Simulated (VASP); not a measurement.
# C41O in VASP: further runs

C41O is run at these levels: PBE+D3(BJ); tasks: single point.

Everything below comes from runs of VASP 6.6.1. Logs are shortened: lines on timing, memory, paths and dates and some standing lists are left out, and cuts for length are marked.

## Step 1: The cell of the first run

The cell holds a slab with vacuum, 42 atoms: a = 7.295 Å, b = 8.539 Å, c = 23.581 Å, α = 90.00°, β = 90.00°, γ = 112.97°.

## Step 2: Single point, PBE+D3(BJ)

The input, INCAR:

```
PREC = Accurate
ENCUT = 520
EDIFF = 1E-6
ISMEAR = 0
SIGMA = 0.05
LREAL = Auto
LASPH = True
NELM = 60
ALGO = Normal
ISIF = 2
LWAVE = False
LCHARG = False
LDIPOL = True
IDIPOL = 3
DIPOL = 0.5 0.5 0.285
GGA = PE
IVDW = 12
NBANDS = 112
LUSENCCL = False
```

The input, KPOINTS:

```
regular mesh
0
Gamma
  4 4 1
```

The input, POSCAR:

```
C41O
1.0
    7.2946484380      0.0000000000      0.0000000000
   -3.3317658956      7.8620301879      0.0000000000
    0.0000000000      0.0000000000     23.5809581711
C O
41 1
Direct
    0.2500899670      0.1666966556      0.1696283913
    0.2500899670      0.6666966556      0.1696283913
    0.7500899670      0.1666966556      0.1696283913
    0.7500899670      0.6666966556      0.1696283913
    0.2499100331      0.3333033444      0.1696283913
    0.2499100331      0.8333033444      0.1696283913
    0.7499100330      0.3333033444      0.1696283913
    0.7499100331      0.8333033444      0.1696283913
    0.2500899670      0.4166966557      0.2218942371
    0.2500899670      0.9166966557      0.2218942371
    0.7500899670      0.4166966557      0.2218942371
    0.7500899670      0.9166966557      0.2218942371
    0.2499100331      0.0833033444      0.2218942371
    0.2499100331      0.5833033444      0.2218942371
    0.7499100331      0.0833033444      0.2218942371
    0.7499100331      0.5833033444      0.2218942371
    0.2500106166      0.1676584830      0.2741412246
    0.2500106166      0.6676584830      0.2741412246
    0.7500106166      0.1676584830      0.2741412246
    0.7500106166      0.6676584830      0.2741412246
    0.2499893834      0.3323415170      0.2741412246
    0.2499893834      0.8323415170      0.2741412246
    0.7499893834      0.3323415170      0.2741412246
    0.7499893834      0.8323415170      0.2741412246
    0.2500643137      0.4183240206      0.3266192408
    0.2500643137      0.9183240206      0.3266192408
    0.7500643137      0.4183240206      0.3266192408
    0.7500643137      0.9183240206      0.3266192408
    0.2499356863      0.0816759794      0.3266192408
    0.2499356863      0.5816759794      0.3266192408
    0.7499356863      0.0816759794      0.3266192408
    0.7499356863      0.5816759794      0.3266192408
    0.2498811848      0.1772167637      0.3744953071
    0.2498811848      0.6772167637      0.3744953071
    0.7498811848      0.1772167637      0.3744953071
    0.7498811848      0.6772167637      0.3744953071
    0.2501188152      0.3227832363      0.3744953071
    0.2501188152      0.8227832363      0.3744953071
    0.7501188152      0.3227832363      0.3744953071
    0.7501188152      0.8227832363      0.3744953071
    0.4998811848      0.4272167637      0.5377626337
    0.4998811848      0.4272167637      0.4889944712
```

Potentials or basis: VASP PAW PBE potentials, release 64 (C, O).

On the command line:

```bash
cat potpaw_PBE.64/C/POTCAR potpaw_PBE.64/O/POTCAR > POTCAR
mpirun -np 1 vasp_std > vasp.out
```

OUTCAR:

```text
PREC = Accurate
   ENCUT = 520
   EDIFF = 1E-6
   ISMEAR = 0
   LREAL = Auto
   LASPH = True
   NELM = 60
   ISIF = 2
   GGA = PE
   IVDW = 12
 IVDW          = 12

 ion  position               nearest neighbor table
   1  0.250  0.167  0.170-  13 1.42   5 1.42
   2  0.250  0.667  0.170-  14 1.42   6 1.42
   3  0.750  0.167  0.170-  15 1.42   7 1.42
   4  0.750  0.667  0.170-  16 1.42   8 1.42
   5  0.250  0.333  0.170-   9 1.42   1 1.42
   6  0.250  0.833  0.170-  10 1.42   2 1.42
   7  0.750  0.333  0.170-  11 1.42   3 1.42
   8  0.750  0.833  0.170-  12 1.42   4 1.42
   9  0.250  0.417  0.222-   5 1.42  14 1.42  21 1.43
  10  0.250  0.917  0.222-   6 1.42  13 1.42  22 1.43
  11  0.750  0.417  0.222-   7 1.42  16 1.42  23 1.43
  12  0.750  0.917  0.222-   8 1.42  15 1.42  24 1.43
  13  0.250  0.083  0.222-   1 1.42  10 1.42  17 1.43
  14  0.250  0.583  0.222-   2 1.42   9 1.42  18 1.43
[... 16 lines left out ...]
  31  0.750  0.082  0.327-  35 1.39  28 1.40  19 1.44
  32  0.750  0.582  0.327-  36 1.39  27 1.40  20 1.44
  33  0.250  0.177  0.374-  37 1.24  29 1.39
  34  0.250  0.677  0.374-  38 1.24  30 1.39
  35  0.750  0.177  0.374-  39 1.24  31 1.39
  36  0.750  0.677  0.374-  40 1.24  32 1.39
  37  0.250  0.323  0.374-  33 1.24  25 1.39
  38  0.250  0.823  0.374-  34 1.24  26 1.39
  39  0.750  0.323  0.374-  35 1.24  27 1.39
  40  0.750  0.823  0.374-  36 1.24  28 1.39
  41  0.500  0.427  0.538-  42 1.15
  42  0.500  0.427  0.489-  41 1.15

  LATTYP: Found a simple monoclinic cell.
 ALAT       =     7.2946484380
 B/A-ratio  =     3.2326380595
 C/A-ratio  =     1.1705654015
 COS(beta)  =    -0.3901884672

  Lattice vectors:

 A1 = (   7.2946484380,   0.0000000000,   0.0000000000)
 A2 = (   0.0000000000,   0.0000000000, -23.5809581711)
 A3 = (  -3.3317658956,   7.8620301879,   0.0000000000)

Analysis of symmetry for initial positions (statically):
=====================================================================
 Subroutine PRICEL returns:
 Original cell was already a primitive cell.

 Routine SETGRP: Setting up the symmetry group for a
 simple monoclinic supercell.

 Subroutine GETGRP returns: Found  1 space group operations
 (whereof  1 operations were pure point group operations)
 out of a pool of  4 trial point group operations.

[... 179 lines left out ...]
   EDIFF  = 0.1E-05   stopping-criterion for ELM
   LREAL  =      T    real-space projection
   EDIFFG = 0.1E-04   stopping-criterion for IOM
   NSW    =      0    number of steps for IOM
[... 5 lines left out ...]
   TEBEG  =    0.0;   TEEND  =   0.0 temperature during run
   PSTRESS=    0.0 pullay stress
   NELECT =     170.0000    total number of electrons
   NUPDOWN=      -1.0000    fix difference up-down
   EMIN   =  10.00;   EMAX   =-10.00  energy-range for DOS
   EFERMI =   0.00;   METHOD = LEGACY
   ISMEAR =     0;   SIGMA  =   0.05  broadening in eV -4-tet -1-fermi 0-gaus
   EFERMI_NEDOS =   21; number of points for ismear=-14 and -15
   IALGO  =     38    algorithm
   IMIX   =      4    mixing-type and parameters
     AMIX     =   0.40;   BMIX     =  1.00
     AMIX_MAG =   1.60;   BMIX_MAG =  1.00
  volume/ion in A,a.u.               =      32.20       217.29
  Fermi-wavevector in a.u.,A,eV,Ry     =   0.820083  1.549732  9.150402  0.672536
  Thomas-Fermi vector in A             =   1.931002
   LORBIT       =      0    0 simple, 1 ext, 2 COOP (PROOUT), +10 PAW based schemes
   GGA     = PE    functional components
   LHFCALC =     F    Hartree Fock is set to
   AEXX    =    0.0000 exact exchange contribution
   IVDW    =    12    specifies the selected vdW correction
   LEPSILON=     F    determine dielectric tensor
   LRPA    =     F    only Hartree local field effects (RPA)
 non-spin polarized calculation
 Gauss-broadening in eV      SIGMA  =   0.05
  energy-cutoff  :      520.00
  volume of cell :     1352.39
 maximum number of plane-waves:     36453
   NGX = 27   NGY = 31   NGZ = 87

 dipolmoment           0.000000      0.000000      0.121728 electrons x Angstroem

 number of electron     169.9999998 magnetization

 dipolmoment           0.000000      0.000000     -0.284755 electrons x Angstroem

 Free energy of the ion-electron system (eV)
  ---------------------------------------------------
  ext. energy  EPLUGINS =         0.00000000
  ---------------------------------------------------
  free energy    TOTEN  =      -344.84199394 eV

  energy without entropy =     -344.82608606  energy(sigma->0) =     -344.83404000

 E-fermi :  -3.2538     XC(G=0):  -3.7105

 val. band max:       -3.2574890972   @ k =   0.5000   0.2500   0.0000
 cond. band min:      -3.2473494643   @ k =  -0.2500   0.2500   0.0000
 fundamental gap:      0.0101396329
 Fermi energy:        -3.2537584504

 k-point     1 :       0.0000    0.0000    0.0000
  band No.  band energies     occupation
      1     -26.9448      2.00000
      2     -22.0199      2.00000
      3     -21.7402      2.00000
      4     -20.6467      2.00000
      5     -20.5220      2.00000
      6     -20.3858      2.00000
[... 989 lines left out ...]
     96      -0.3329      0.00000
     97      -0.3318      0.00000
 [bands above 97 left out]

------------------------ aborting loop because EDIFF is reached ----------------------------------------

 vacuum level on the upper side and lower side of the slab       (xc-potential included)        -0.444         0.435

 Edisp (eV)   -4.76484

 E8    (eV) :    -1.4166

  FORCE on cell =-STRESS in cart. coord.  units (eV):
  Direction    XX          YY          ZZ          XY          YZ          ZX
  --------------------------------------------------------------------------------------
  -------------------------------------------------------------------------------------
  Total       0.04454    -5.57975   -10.72365     2.42193     0.07128     0.07407
  in kB       0.05277    -6.61035   -12.70436     2.86927     0.08445     0.08775
  external pressure =       -6.42 kB  Pullay stress =        0.00 kB

 VOLUME and BASIS-vectors are now :
 -----------------------------------------------------------------------------
  energy-cutoff  :      520.00
  volume of cell :     1352.39
      direct lattice vectors                 reciprocal lattice vectors
     7.294648438  0.000000000  0.000000000     0.137086798  0.058094552 -0.000000000
    -3.331765896  7.862030188  0.000000000     0.000000000  0.127193610  0.000000000
     0.000000000  0.000000000 23.580958171     0.000000000 -0.000000000  0.042407098

 POSITION                                       TOTAL-FORCE (eV/Angst)
 -----------------------------------------------------------------------------------
      1.26892      1.31057      4.00000        -2.579395      6.077428      1.102597
     -0.39696      5.24159      4.00000        -2.573603      6.077019      1.103575
      4.91625      1.31057      4.00000        -2.572397      6.076809      1.102840
      3.25037      5.24159      4.00000        -2.578471      6.075159      1.103424
      0.71252      2.62044      4.00000         2.579027     -6.077475      1.102627
     -0.95337      6.55146      4.00000         2.572860     -6.076740      1.103764
[... 34 lines left out ...]
      2.22307      3.35879     12.68096         0.000310     -0.008161     -0.735192
      2.22307      3.35879     11.53096         0.030408      0.032371      0.768854
 -----------------------------------------------------------------------------------
    total drift:                                0.003389     -0.007093     -0.084074

  FREE ENERGIE OF THE ION-ELECTRON SYSTEM (eV)
  ---------------------------------------------------
  free  energy   TOTEN  =      -349.6068315767 eV

  energy  without entropy=     -349.5909236971  energy(sigma->0) =     -349.59887764

 vacuum level on the upper side and lower side of the slab         2.354         3.253
```

It took 5.2 min on 1 × NVIDIA H100 80GB with 1 thread of AMD EPYC 7R13 (Zen 3), shared host; peak memory 2.4 GiB.

What came out:

```yaml
Free_energy: -349.6068 eV
Largest_force: 6.694 eV/Å
Band_gap_on_the_k_mesh: 0.01 eV (least direct gap 0.03 eV)
Dispersion_energy_per_atom: -0.113 eV
```

Forces in eV/Å, atoms in the order of the input:
```
C   -2.579  6.077  1.103
C   -2.574  6.077  1.104
C   -2.572  6.077  1.103
C   -2.578  6.075  1.103
C    2.579 -6.077  1.103
C    2.573 -6.077  1.104
C    2.573 -6.077  1.103
C    2.578 -6.074  1.103
C   -0.162  0.380 -1.155
C   -0.161  0.381 -1.158
C   -0.161  0.381 -1.156
C   -0.163  0.379 -1.157
C    0.164 -0.376 -1.156
C    0.161 -0.380 -1.157
C    0.160 -0.380 -1.157
C    0.162 -0.380 -1.156
C    0.005 -0.007  0.011
C    0.002 -0.003  0.017
C    0.003 -0.006  0.017
C    0.001 -0.003  0.016
C    0.002  0.003  0.012
C   -0.002  0.003  0.018
C   -0.003  0.003  0.017
C   -0.004  0.007  0.016
C    0.009  0.020  0.014
C   -0.001  0.022 -0.011
C   -0.002  0.025  0.001
C    0.007  0.016 -0.011
C   -0.016 -0.005 -0.006
C   -0.003 -0.022 -0.010
C   -0.001 -0.016 -0.011
C   -0.004 -0.026  0.005
C    0.028 -0.076  0.043
C    0.033 -0.079  0.050
C    0.027 -0.072  0.058
C    0.036 -0.051  0.024
C   -0.057  0.030 -0.016
C   -0.032  0.078  0.047
C   -0.021  0.065  0.032
C   -0.035  0.067  0.060
C    0.000 -0.008 -0.735
O    0.030  0.032  0.769
```

Levels at points of the mesh, in eV from the valence-band top:
| k point | band 83 | band 84 | band 85 | band 86 | band 87 | band 88 |
| --- | --- | --- | --- | --- | --- | --- |
| (0.00, 0.00, 0.00) | -0.80 | -0.20 | -0.03 | 0.04 | 0.58 | 0.64 |
| (0.50, 0.00, 0.00) | -0.91 | -0.14 | -0.13 | 0.24 | 0.25 | 0.83 |
| (0.00, 0.50, 0.00) | -1.03 | -1.02 | -1.02 | 0.58 | 0.58 | 0.60 |
| (0.50, 0.50, 0.00) | -1.11 | -0.76 | -0.76 | 0.48 | 0.48 | 0.70 |

## Step 3: Single point, PBE+D3(BJ)

The input, INCAR:

```
SYSTEM = C41O
ALGO     = Normal         ! electronic algorithm
DIPOL    = 0.5 0.5 0.285
EDIFF    = 1E-6           ! SCF threshold, eV
ENCUT    = 520            ! plane-wave cutoff, eV
GGA      = PE             ! functional
IDIPOL   = 3            
ISIF     = 2              ! what is computed and relaxed
ISMEAR   = 0              ! smearing method
IVDW     = 12             ! dispersion correction
LASPH    = .TRUE.         ! aspherical terms in the spheres
LCHARG   = .FALSE.        ! write CHGCAR
LDIPOL   = .TRUE.       
LREAL    = Auto         
LUSENCCL = .FALSE.      
LWAVE    = .FALSE.        ! write WAVECAR
NBANDS   = 112            ! bands
NELM     = 100            ! most SCF steps
PREC     = Accurate       ! precision mode
SIGMA    = 0.05           ! smearing width, eV
```

The input, KPOINTS:

```
k-points
0
G
  4 4 1
  0 0 0
```

Changes to POSCAR since step 2:

```diff
@@ -48,3 +48,3 @@
     0.7501188152      0.8227832363      0.3744953071
-    0.4998811848      0.4272167637      0.5377626337
-    0.4998811848      0.4272167637      0.4889944712
+    0.3748811848      0.4272167637      0.5377626337
+    0.3748811848      0.4272167637      0.4889944712
```

Potentials or basis: VASP PAW PBE potentials, release 64 (C, O).

On the command line:

```bash
cat potpaw_PBE.64/C/POTCAR potpaw_PBE.64/O/POTCAR > POTCAR
mpirun -np 1 vasp_std > vasp.out
```

Wall time 6.3 min (1 × NVIDIA H100 80GB with 1 thread of AMD EPYC 7R13 (Zen 3), shared host); peak memory 2.4 GiB.

Results (log left out):

* Free energy: -349.5707 eV
* Largest force: 6.697 eV/Å
* Band gap on the k mesh: 0.01 eV (least direct gap 0.03 eV)
* Dispersion energy per atom: -0.113 eV

Forces in eV/Å, atoms in the order of the input:
```
C   -2.584  6.080  1.102
C   -2.571  6.077  1.103
C   -2.575  6.078  1.103
C   -2.577  6.077  1.103
C    2.583 -6.080  1.102
C    2.570 -6.077  1.103
C    2.576 -6.078  1.103
C    2.577 -6.076  1.103
C   -0.164  0.381 -1.154
C   -0.160  0.382 -1.158
C   -0.161  0.381 -1.156
C   -0.162  0.381 -1.157
C    0.165 -0.372 -1.156
C    0.161 -0.382 -1.157
C    0.162 -0.381 -1.157
C    0.162 -0.381 -1.156
C    0.011 -0.019  0.005
C    0.001 -0.001  0.015
C    0.002 -0.004  0.018
C    0.002 -0.005  0.017
C    0.004 -0.001  0.010
C   -0.001  0.001  0.019
C   -0.003  0.004  0.017
C   -0.002  0.005  0.017
C    0.007  0.036  0.043
C   -0.003  0.026 -0.010
C    0.000  0.024 -0.011
C    0.002  0.023 -0.012
C   -0.034  0.022 -0.018
C   -0.003 -0.027 -0.010
C    0.000 -0.024 -0.012
C   -0.003 -0.025 -0.008
C    0.037 -0.081  0.067
C    0.022 -0.060  0.043
C    0.035 -0.081  0.051
C    0.037 -0.076  0.049
C   -0.048 -0.060 -0.166
C   -0.024  0.064  0.048
C   -0.037  0.083  0.054
C   -0.036  0.076  0.053
C   -0.009 -0.014 -0.710
O    0.039  0.104  0.856
```

Levels at points of the mesh, in eV from the valence-band top:
```csv
k point,band 81,band 82,band 83,band 84,band 85,band 86,band 87,band 88,band 89,band 90
"(0.00, 0.00, 0.00)",-0.94,-0.87,-0.80,-0.20,-0.02,0.04,0.58,0.64,0.75,0.95
"(0.50, 0.00, 0.00)",-1.25,-0.91,-0.91,-0.14,-0.13,0.24,0.25,0.82,0.86,1.07
"(0.00, 0.50, 0.00)",-1.32,-1.03,-1.03,-1.02,-1.02,0.58,0.58,0.60,0.61,1.45
"(0.50, 0.50, 0.00)",-1.21,-1.11,-1.11,-0.76,-0.76,0.48,0.48,0.70,0.70,1.35
```
